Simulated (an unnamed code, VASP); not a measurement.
**GaN: VASP beside the unnamed code**

```
Ga N
1.0
     3.17542    0.00000    0.00000
    -1.58771    2.75000    0.00000
     0.00000    0.00000   21.32000
Ga N
1 1
Direct
  0.33333 0.66667 0.64616
  0.00000 0.00000 0.64686
```

Alike in both runs: task single point; functional PBEsol; k mesh 12 × 12 × 1; occupations gaussian, width 0.04 eV; no spin polarisation.

|  | VASP | unnamed code |
| --- | --- | --- |
| version | VASP 6.6.1 | unnamed code |
| potentials or method | VASP PAW PBE potentials, release 64 (Ga_d, N), cutoff 520 eV | scalar-relativistic, plane waves, PAW |
| valence electrons in the cell | 18 | 18 |

|  | VASP | unnamed code | unnamed code less VASP |
| --- | --- | --- | --- |
| gap on the k mesh at the Fermi level (eV) | 2.38 | 2.37 | -0.005 |
| least direct gap on the mesh (eV) | 2.61 | 2.60 | -0.013 |
| rms of the force components (eV/Å) | 0.032 | 0.032 | -0.0008 |

VASP's potentials were made for PBE, not for PBEsol, and the unnamed code warns of the same on its side. Atom by atom the forces differ by 0.001 eV/Å (rms over components). The functional is the same, so the differences come from potentials, cutoffs and numerics. The unnamed code's warnings: xc potential rough in thin density.

Run times:

- unnamed code: 4.3 s of wall time on 2 threads of an AMD EPYC 7R43 (Zen 3), started by `dft run input.yaml --threads 2 --pin off --max-ram 5120MiB --backend cpu --events-out ev --progress --plain --runs-dir out`.

Each run was timed once on a shared host, so it is rough. A run may also have computed things that aren't shown. The unnamed code was a development build. These times show the scale of the cost.
